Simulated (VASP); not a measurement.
SrTiO3, 5 atoms in the cell. Symmetry: P4/mmm, No. 123, tetragonal system. Conventional cell: a = 3.905 Å, b = 3.905 Å, c = 3.944 Å, α = 90.00°, β = 90.00°, γ = 90.00°. Sr (site symmetry 4/mmm) has 12 O at 2.76 to 2.78 Å and 8 Ti at 3.39 Å within 3.6 Å. Within 2.6 Å of Ti (site symmetry 4/mmm) lie 6 O at 1.95 to 1.97 Å. O (site symmetry mmm) has 2 Ti at 1.95 Å within 2.6 Å. O (site symmetry 4/mmm) has 2 Ti at 1.97 Å within 2.6 Å.  This cell differs from its parent crystal: zz strain of +1 %.

- Program: VASP 6.6.1
- Task: electric field gradients
- Functional: PBE
- Potentials or basis: VASP PAW PBE potentials, release 64 (Sr_sv, Ti_sv, O)
- Cutoff: 520 eV
- k mesh: 7 × 7 × 7
- Occupations: fermi-dirac, width 0.05 eV
- Spin: no spin polarisation
- Dipole correction: no
- Further INCAR settings: ALGO = Normal; EDIFF = 1e-08; NBANDS = 28

Potentials or basis: VASP PAW PBE potentials, release 64 (Sr_sv, Ti_sv, O).

Run with:

```bash
$ cat potpaw_PBE.64/Sr_sv/POTCAR potpaw_PBE.64/Ti_sv/POTCAR potpaw_PBE.64/O/POTCAR > POTCAR
$ mpirun -np 1 vasp_std > vasp.out
```

Hardware: 1 thread of AMD EPYC 7R43 64-Core Processor (Zen 3) (shared host).

Q: How long does it take, and how much memory?

A: Wall time 75 s on 1 thread of AMD EPYC 7R43 64-Core Processor (Zen 3), on a shared host, peak memory 0.18 GiB. Counts: scf iterations 19, k points 40.
